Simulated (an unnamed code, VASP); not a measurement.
# Ti2Al6H: VASP beside the unnamed code

File INCAR:

```
SYSTEM = Ti2Al6H
PREC = Accurate ; ENCUT = 520
EDIFF = 1E-7 ; ISMEAR = 0
SIGMA = 0.1 ; LREAL = .FALSE.
LASPH = .TRUE. ; NELM = 100
ALGO = Normal ; ISIF = 2
LWAVE = .FALSE. ; LCHARG = .FALSE.
LDIPOL = .TRUE. ; IDIPOL = 3
DIPOL = 0.5 0.5 0.313 ; GGA = PE
IVDW = 12 ; NBANDS = 32
```

KPOINTS

```
regular mesh
0
G
  6 6 1
  0 0 0
```

Contents of POSCAR:

```
Ti2Al6H
1.0
    5.0241861184      0.0000000000      0.0000000000
    2.1588814492      4.5367033229      0.0000000000
    0.0000000000      0.0000000000     21.1187114590
Al Ti H
6 2 1
Direct
    0.5000000000      0.0000000000      0.1894054951
    0.0000000000      0.5000000000      0.1894054951
    0.0000000000      0.0000000000      0.2529248171
    0.0000000000      0.5000000000      0.3208670637
    0.5000000000      0.0000000000      0.3208670637
    0.5000000000      0.5000000000      0.3844321409
    0.5000000000      0.5000000000      0.2529248171
    0.0000000000      0.0000000000      0.3814982025
    0.6666666667      1.0000000000      0.5264862622
```

Input for the unnamed code:

```yaml
crystal:
  lattice:
    - [5.0241861184, 0.0, 0.0]
    - [2.1588814492, 4.5367033229, 0.0]
    - [0.0, 0.0, 21.118711459]
  atoms:
    - { symbol: Al, position: [0.5, 0.0, 0.1894054951] }
    - { symbol: Al, position: [0.0, 0.5, 0.1894054951] }
    - { symbol: Ti, position: [0.5, 0.5, 0.2529248171] }
    - { symbol: Al, position: [0.0, 0.0, 0.2529248171] }
    - { symbol: Al, position: [0.0, 0.5, 0.3208670637] }
    - { symbol: Al, position: [0.5, 0.0, 0.3208670637] }
    - { symbol: Ti, position: [0.0, 0.0, 0.3814982025] }
    - { symbol: Al, position: [0.5, 0.5, 0.3844321409] }
    - { symbol: H, position: [0.6666666667, 1.0, 0.5264862622] }
basis:
  ecutwfc: 420
kpoints:
  mp_grid: { grid: [6, 6, 1] }
hamiltonian:
  xc: pbe
  pseudopotentials: { kind: paw, paw: { folder: soft_1 } }
  dispersion: d3bj
scf:
  occupations: { method: gaussian, width: 0.1 }
output:
  forces: true
  eigenvalues: true
efield:
  axis: 3
  dipole_correction: true
  ramp_width: 0.04
```

Alike in both runs: task single point; functional PBE; dispersion D3(BJ); k mesh 6 × 6 × 1; occupations gaussian, width 0.1 eV; no spin polarisation.

|  | VASP | unnamed code |
| --- | --- | --- |
| version | VASP 6.6.1 | unnamed code |
| potentials or method | VASP PAW PBE potentials, release 64 (Al, Ti_sv, H) | scalar-relativistic, plane waves, PAW |
| plane-wave cutoff (eV) | 520 | 420 |
| valence electrons in the cell | 43 | 43 |

|  | VASP | unnamed code | unnamed code less VASP |
| --- | --- | --- | --- |
| gap on the k mesh at the Fermi level (eV) | none | none | - |
| rms of the force components (eV/Å) | 0.316 | 0.316 | -0.0001 |

A gap of «none» marks a metal or a gap that the smearing closes.

Time and hardware:

- unnamed code: 37 s of wall time on 1 thread of an Arm Neoverse V2, started by `dft run input.yaml --threads 1 --pin off --max-ram 3072MiB --backend cpu --events-out ev --progress --plain --runs-dir out`.

Each run was timed once on a host shared with other jobs, which can slow it. A time includes anything else that the run computed. The unnamed code was a development build.
